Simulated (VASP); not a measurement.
# MgS (Fm-3m) in VASP: G0W0 quasiparticle levels with PBE

Aim: the G0W0 quasiparticle levels of MgS with PBE.

All numbers are computed with VASP 6.6.1; they aren't measurements. Logs are shortened: lines on timing, memory, paths and dates and some standing lists are left out, and cuts for length are marked.

**1. The cell of the first run**

Symmetry: Fm-3m, No. 225, cubic system. Conventional cell: a = 5.203 Å, b = 5.203 Å, c = 5.203 Å, α = 90.00°, β = 90.00°, γ = 90.00°. Mg (site symmetry m-3m) has 6 S at 2.60 Å within 3.4 Å. Within 3.4 Å of S (site symmetry m-3m) lie 6 Mg at 2.60 Å.

**2. G0W0 quasiparticle levels, PBE**

POSCAR reads:

```
MgS
1.0
    0.0000000000      2.6015179370      2.6015179370
    2.6015179370      0.0000000000      2.6015179370
    2.6015179370      2.6015179370      0.0000000000
Mg S
1 1
Direct
    0.0000000000      0.0000000000      0.0000000000
    0.5000000000      0.5000000000      0.5000000000
```

INCAR.step1 reads:

```
PREC     = Accurate       # precision mode
ENCUT    = 500            # plane-wave cutoff, eV
EDIFF    = 1E-8           # SCF threshold, eV
ISMEAR   = 0              # smearing method
SIGMA    = 0.01           # smearing width, eV
LREAL    = False          # projectors in reciprocal space
LASPH    = True           # aspherical terms in the spheres
NELM     = 80             # most SCF steps
ALGO     = Normal         # electronic algorithm
LWAVE    = True           # write WAVECAR
LCHARG   = False          # write CHGCAR
GGA      = PE             # functional
```

INCAR.step2 reads:

```
PREC     = Accurate       # precision mode
ENCUT    = 500            # plane-wave cutoff, eV
EDIFF    = 1E-8           # SCF threshold, eV
ISMEAR   = 0              # smearing method
SIGMA    = 0.01           # smearing width, eV
LREAL    = False          # projectors in reciprocal space
LASPH    = True           # aspherical terms in the spheres
NELM     = 1              # most SCF steps
ALGO     = Exact          # electronic algorithm
LWAVE    = True           # write WAVECAR
LCHARG   = False          # write CHGCAR
GGA      = PE             # functional
NBANDS   = 150            # bands
LOPTICS  = True           # frequency-dependent dielectric function
ISTART   = 1
```

INCAR.step3 reads:

```
PREC     = Accurate       # precision mode
ENCUT    = 500            # plane-wave cutoff, eV
EDIFF    = 1E-8           # SCF threshold, eV
ISMEAR   = 0              # smearing method
SIGMA    = 0.01           # smearing width, eV
LREAL    = False          # projectors in reciprocal space
LASPH    = True           # aspherical terms in the spheres
ALGO     = EVGW0          # electronic algorithm
LWAVE    = False          # write WAVECAR
LCHARG   = False          # write CHGCAR
GGA      = PE             # functional
NELMGW   = 1            
NBANDS   = 150            # bands
ENCUTGW  = 150.0          # cutoff of the response function
NOMEGA   = 96             # frequency points
PRECFOCK = Fast         
ISTART   = 1            
NBANDSGW = 12           
OMEGAMAX = 20
```

KPOINTS reads:

```
Automatic mesh
0
Gamma
  6 6 6
```

Potentials or basis: VASP PAW PBE potentials, release 64 (Mg_GW, S_GW).

Run with:

```sh
$ cat potpaw_PBE.64/Mg_GW/POTCAR potpaw_PBE.64/S_GW/POTCAR > POTCAR
$ cp INCAR.step1 INCAR
$ mpirun -np 1 vasp_std > vasp.out
$ cp INCAR.step2 INCAR
$ mpirun -np 1 vasp_std > vasp.out
$ cp INCAR.step3 INCAR
$ mpirun -np 1 vasp_std > vasp.out
```

OUTCAR:

```text
PREC = Accurate
   ENCUT = 500
   EDIFF = 1E-8
   ISMEAR = 0
   LREAL = False
   LASPH = True
   GGA = PE
   NELMGW = 1
   ENCUTGW = 150.0
   PRECFOCK = Fast
   ISTART = 1

 ion  position               nearest neighbor table
   1  0.000  0.000  0.000-
   2  0.500  0.500  0.500-

  LATTYP: Found a face centered cubic cell.
 ALAT       =     5.2030358740

  Lattice vectors:

 A1 = (   0.0000000000,   2.6015179370,   2.6015179370)
 A2 = (   2.6015179370,   0.0000000000,   2.6015179370)
 A3 = (   2.6015179370,   2.6015179370,   0.0000000000)

Analysis of symmetry for initial positions (statically):
=====================================================================
 Subroutine PRICEL returns:
 Original cell was already a primitive cell.

 Routine SETGRP: Setting up the symmetry group for a
 face centered cubic supercell.

 Subroutine GETGRP returns: Found 48 space group operations
 (whereof 48 operations were pure point group operations)
 out of a pool of 48 trial point group operations.

The static configuration has the point symmetry O_h .

Analysis of symmetry for dynamics (positions and initial velocities):
=====================================================================
 Subroutine PRICEL returns:
 Original cell was already a primitive cell.

 Routine SETGRP: Setting up the symmetry group for a
 face centered cubic supercell.

 Subroutine GETGRP returns: Found 48 space group operations
 (whereof 48 operations were pure point group operations)
 out of a pool of 48 trial point group operations.

The dynamic configuration has the point symmetry O_h .

 Subroutine INISYM returns: Found 48 space group operations
 (whereof 48 operations are pure point group operations),
 and found     1 'primitive' translations

----------------------------------------------------------------------------------------

                                     Primitive cell

  volume of cell :      35.2136

  direct lattice vectors                    reciprocal lattice vectors
     0.000000000  2.601517937  2.601517937    -0.192195484  0.192195484  0.192195484
     2.601517937  0.000000000  2.601517937     0.192195484 -0.192195484  0.192195484
     2.601517937  2.601517937  0.000000000     0.192195484  0.192195484 -0.192195484

  length of vectors
     3.679101949  3.679101949  3.679101949     0.332892344  0.332892344  0.332892344

  position of ions in fractional coordinates (direct lattice)
     0.000000000  0.000000000  0.000000000
     0.500000000  0.500000000  0.500000000

  ion indices of the primitive-cell ions
   primitive index   ion index
                 1           1
                 2           2

----------------------------------------------------------------------------------------

 KPOINTS: Automatic mesh

Automatic generation of k-mesh.
 Grid dimensions read from file:
 generate k-points for:    6    6    6

 Generating k-lattice:

  Cartesian coordinates                     Fractional coordinates (reciprocal lattice)
    -0.032032581  0.032032581  0.032032581     0.166666667  0.000000000  0.000000000
     0.032032581 -0.032032581  0.032032581     0.000000000  0.166666667  0.000000000
     0.032032581  0.032032581 -0.032032581     0.000000000  0.000000000  0.166666667

  Length of vectors
     0.055482057  0.055482057  0.055482057

  Shift w.r.t. Gamma in fractional coordinates (k-lattice)
     0.000000000  0.000000000  0.000000000

 Subroutine IBZKPT returns following result:
 ===========================================

 Found     16 irreducible k-points:

 Following reciprocal coordinates:
            Coordinates               Weight
  0.000000  0.000000  0.000000      1.000000
  0.166667  0.000000  0.000000      8.000000
  0.333333  0.000000  0.000000      8.000000
  0.500000  0.000000  0.000000      4.000000
  0.166667  0.166667  0.000000      6.000000
  0.333333  0.166667  0.000000     24.000000
[... 8 lines left out ...]
 -0.333333  0.333333  0.166667     24.000000
 -0.333333  0.500000  0.166667     12.000000
   k-points           NKPTS =     16   k-points in BZ     NKDIM =    216   number of bands    NBANDS=    150
   number of dos      NEDOS =    301   number of ions     NIONS =      2
   total plane-waves  NPLWV =  21952
   dimension x,y,z NGX =    28 NGY =   28 NGZ =   28
   dimension x,y,z NGXF=    56 NGYF=   56 NGZF=   56
   ions per type =               1   1
   NGX,Y,Z   is equivalent  to a cutoff of  12.65, 12.65, 12.65 a.u.
   NGXF,Y,Z  is equivalent  to a cutoff of  25.30, 25.30, 25.30 a.u.
 SYSTEM =  unknown system
   PREC   = accura    normal or accurate (medium, high low for compatibility)
   ISTART =      1    job   : 0-new  1-cont  2-samecut
   ICHARG =      0    charge: 1-file 2-atom 10-const
   ISPIN  =      1    spin polarized calculation?
   LNONCOLLINEAR =      F non collinear calculations
   LSORBIT =      F    spin-orbit coupling
   LASPH  =      T    aspherical Exc in radial PAW
   ENCUT  =  500.0 eV  36.75 Ry    6.06 a.u.   6.71  6.71  6.71*2*pi/ulx,y,z
   NELM   =     60;   NELMIN=  2; NELMDL=  0     # of ELM steps
   EDIFF  = 0.1E-07   stopping-criterion for ELM
   LREAL  =      F    real-space projection
   EDIFFG = 0.1E-06   stopping-criterion for IOM
   NSW    =      0    number of steps for IOM
   IBRION =     -1    ionic relax: 0-MD 1-quasi-New 2-CG
   NFREE  =      0    steps in history (QN), initial steepest desc. (CG)
   ISIF   =      0    stress and relaxation
   ISYM   =      3    0-nonsym 1-usesym 2-fastsym
   POTIM  = 0.5000    time-step for ionic-motion
   TEBEG  =    0.0;   TEEND  =   0.0 temperature during run
   PSTRESS=    0.0 pullay stress
   NELECT =       8.0000    total number of electrons
   NUPDOWN=      -1.0000    fix difference up-down
   EMIN   =  10.00;   EMAX   =-10.00  energy-range for DOS
   EFERMI =   0.00;   METHOD = LEGACY
   ISMEAR =     0;   SIGMA  =   0.01  broadening in eV -4-tet -1-fermi 0-gaus
   EFERMI_NEDOS =   21; number of points for ismear=-14 and -15
   IALGO  =     38    algorithm
   IMIX   =      4    mixing-type and parameters
     AMIX     =   0.40;   BMIX     =  1.00
     AMIX_MAG =   1.60;   BMIX_MAG =  1.00
  volume/ion in A,a.u.               =      17.61       118.82
  Fermi-wavevector in a.u.,A,eV,Ry     =   0.998929  1.887702 13.576701  0.997859
  Thomas-Fermi vector in A             =   2.131185
   LORBIT       =      0    0 simple, 1 ext, 2 COOP (PROOUT), +10 PAW based schemes
   GGA     = PE    functional components
   LHFCALC =     T    Hartree Fock is set to
   PRECFOCK=fast      Normal, Fast or Accurate (Low or Medium for compatibility)
   ENCUT4O =  -1.0   cutoff for four orbital integrals eV
   NKREDX  =     1    reduce k-point grid by
   NKREDY  =     1    reduce k-point grid by
   NKREDZ  =     1    reduce k-point grid by
   AEXX    =    1.0000 exact exchange contribution
   HFSCREEN=    0.0000 screening length (either q_TF or 0.3 A-1)
   HFSCREENC=   0.0000 screening length for correlation (either q_TF or 0.3 A-1)
   ENCUTFOCK=  -1.0 apply spherical cutoff to Coloumb kernel
   IVDW    =     0    specifies the selected vdW correction
   LEPSILON=     F    determine dielectric tensor
   LRPA    =     F    only Hartree local field effects (RPA)
   LRPAFORCE           =     F    calculate RPA forces
   ENCUTGW             = 150.0    cutoff for response function in eV
   ENCUTGWSOFT         = 120.0    soft cutoff for Coulomb kernel in GW response function in eV
   ENCUTLF             =  -1.0    cutoff for local field effects
   NELMGW              =     1    number of iterations in solving QP/BSE equation
   NELMHF              =     1    number of iterations in the inner HF iteration
   NKREDLFX            =     1    NKREDLFY  =   1   NKREDLFZ  =   1
 non-spin polarized calculation
 Gauss-broadening in eV      SIGMA  =   0.01
  energy-cutoff  :      500.00
  volume of cell :       35.21
 maximum number of plane-waves:       911
  NGX = 16; NGY = 16; NGZ = 16
   NGX = 13   NGY = 13   NGZ = 13
 maximum number of plane-waves:       156

 QP shifts <psi_nk| G(iteration)W_0 |psi_nk>: iteration 1
 for sc-GW calculations column KS-energies equals QP-energies in previous step
 and V_xc(KS)=  KS-energies - (<T + V_ion + V_H > + <T+V_H+V_ion>^1  + <V_x>^1)

 k-point   1 :       0.0000    0.0000    0.0000
  band No.  KS-energies  QP-energies   sigma(KS)   V_xc(KS)     V^pw_x(r,r')   Z            occupation Imag(sigma)

      1      -8.9282      -9.7433     -13.7727     -12.5972     -20.8565       0.6934       2.0000       1.4178
      2       3.7431       2.7816     -14.5463     -13.2978     -16.1595       0.7702       2.0000       0.0280
      3       3.7431       2.7816     -14.5463     -13.2978     -16.1595       0.7702       2.0000       0.0280
      4       3.7431       2.7816     -14.5463     -13.2978     -16.1595       0.7702       2.0000       0.0280
      5       7.4507       7.9930      -9.3341     -10.0111      -5.5077       0.8012       0.0000      -0.0548
      6      11.6609      12.2297      -8.6418      -9.3628      -4.2766       0.7889       0.0000      -0.0749
      7      11.6609      12.2297      -8.6418      -9.3628      -4.2766       0.7889       0.0000      -0.0749
      8      11.6609      12.2297      -8.6418      -9.3628      -4.2766       0.7889       0.0000      -0.0749
      9      14.0089      14.7415      -9.5138     -10.4743      -4.5972       0.7628       0.0000      -0.1306
     10      14.0089      14.7415      -9.5138     -10.4743      -4.5972       0.7628       0.0000      -0.1306
     11      16.2930      16.2689      -7.3094      -7.2772      -1.8375       0.7458       0.0000      -0.2623
     12      16.9243      17.3658      -7.8654      -8.4562      -2.0560       0.7472       0.0000      -0.3887

 k-point   2 :       0.1667    0.0000    0.0000
  band No.  KS-energies  QP-energies   sigma(KS)   V_xc(KS)     V^pw_x(r,r')   Z            occupation Imag(sigma)

      1      -8.6645      -9.4523     -13.8593     -12.7301     -20.8943       0.6977       2.0000       1.3676
      2       2.1139       1.1053     -13.4857     -12.1569     -15.4362       0.7591       2.0000       0.0405
      3       3.5743       2.5998     -14.4486     -13.1817     -16.1031       0.7692       2.0000       0.0287
      4       3.5743       2.5998     -14.4486     -13.1817     -16.1031       0.7692       2.0000       0.0287
      5       8.5479       9.0815      -9.5057     -10.1777      -5.5467       0.7940       0.0000      -0.0590
      6      11.3770      11.9193      -9.1089      -9.8012      -4.7001       0.7834       0.0000      -0.0776
      7      11.9188      12.5193      -8.7638      -9.5304      -4.2984       0.7833       0.0000      -0.0819
      8      11.9188      12.5193      -8.7638      -9.5304      -4.2984       0.7833       0.0000      -0.0819
      9      13.3326      13.9852      -8.9616      -9.8124      -4.1216       0.7670       0.0000      -0.1195
     10      13.3326      13.9852      -8.9616      -9.8124      -4.1216       0.7670       0.0000      -0.1195
     11      16.1605      16.5183      -7.6804      -8.1591      -2.0161       0.7475       0.0000      -0.3428
     12      18.6890      18.7821      -7.8572      -7.9784      -2.0627       0.7677       0.0000      -0.5049
[... 196 lines left out ...]
      1      -7.3194      -7.9795     -14.6409     -13.6969     -21.3730       0.6994       2.0000       1.0700
      2      -0.1812      -1.3061     -12.4529     -10.9132     -15.2290       0.7306       2.0000       0.0811
      3       1.0310      -0.0885     -13.0024     -11.5060     -15.3617       0.7481       2.0000       0.0557
      4       2.1580       1.1190     -13.4414     -12.0734     -15.4115       0.7595       2.0000       0.0393
      5       9.0541       9.6907      -9.0855      -9.8914      -5.1259       0.7898       0.0000      -0.0634
      6      10.4450      10.9771      -8.9420      -9.6188      -4.6481       0.7861       0.0000      -0.0722
      7      12.4024      12.9769      -9.7085     -10.4581      -4.9653       0.7664       0.0000      -0.0975
      8      12.6274      13.2675      -9.3541     -10.1945      -4.5320       0.7616       0.0000      -0.1078
      9      15.9268      16.4104      -8.8686      -9.5085      -3.3680       0.7557       0.0000      -0.2696
     10      17.5956      18.1139      -9.0797      -9.7767      -3.0761       0.7435       0.0000      -0.4498
     11      19.2396      19.9102     -10.3529     -11.2488      -4.1835       0.7485       0.0000      -0.5123
     12      20.6609      20.9936      -8.2783      -8.7118      -2.1871       0.7677       0.0000      -0.7058

 k-point  16 :      -0.3333    0.5000    0.1667
  band No.  KS-energies  QP-energies   sigma(KS)   V_xc(KS)     V^pw_x(r,r')   Z            occupation Imag(sigma)

      1      -7.2169      -7.8636     -14.7099     -13.7829     -21.4171       0.6976       2.0000       1.0452
      2      -0.0083      -1.1661     -12.6398     -11.0560     -15.3883       0.7310       2.0000       0.0767
      3       1.1637       0.0451     -13.0568     -11.5643     -15.3665       0.7495       2.0000       0.0529
      4       1.5297       0.4911     -12.9845     -11.6095     -15.0965       0.7553       2.0000       0.0468
      5       8.1418       8.7574      -9.0723      -9.8473      -5.3187       0.7943       0.0000      -0.0579
      6       9.9502      10.4080      -8.8684      -9.4449      -4.7661       0.7942       0.0000      -0.0654
      7      12.8616      13.5108      -9.0048      -9.8600      -4.0747       0.7591       0.0000      -0.1213
      8      13.5119      14.0707      -9.9220     -10.6640      -4.8781       0.7533       0.0000      -0.1233
      9      17.5151      17.9993      -9.2257      -9.8830      -3.1643       0.7367       0.0000      -0.4427
     10      18.7096      19.2019      -9.4088     -10.0683      -3.2525       0.7464       0.0000      -0.5238
     11      19.0882      19.6878      -9.8660     -10.6662      -3.7272       0.7493       0.0000      -0.5519
     12      19.3963      20.1494     -10.9733     -11.9875      -4.7139       0.7426       0.0000      -0.4817
```

It took 4.5 min on 1 thread of Intel Xeon 6975P-C (Granite Rapids), shared host; peak memory 0.8 GiB.

Results:

| Item | Value |
| --- | --- |
| Quasiparticle gap | 4.32 eV |
| Least direct quasiparticle gap | 5.21 eV |
| Band gap of the starting levels on the mesh | 2.77 eV |
| Least direct gap of the starting levels on the mesh | 3.71 eV |

Caveat: bands, screening cutoff and mesh are small and nothing is extrapolated, so the quasiparticle values aren't converged.
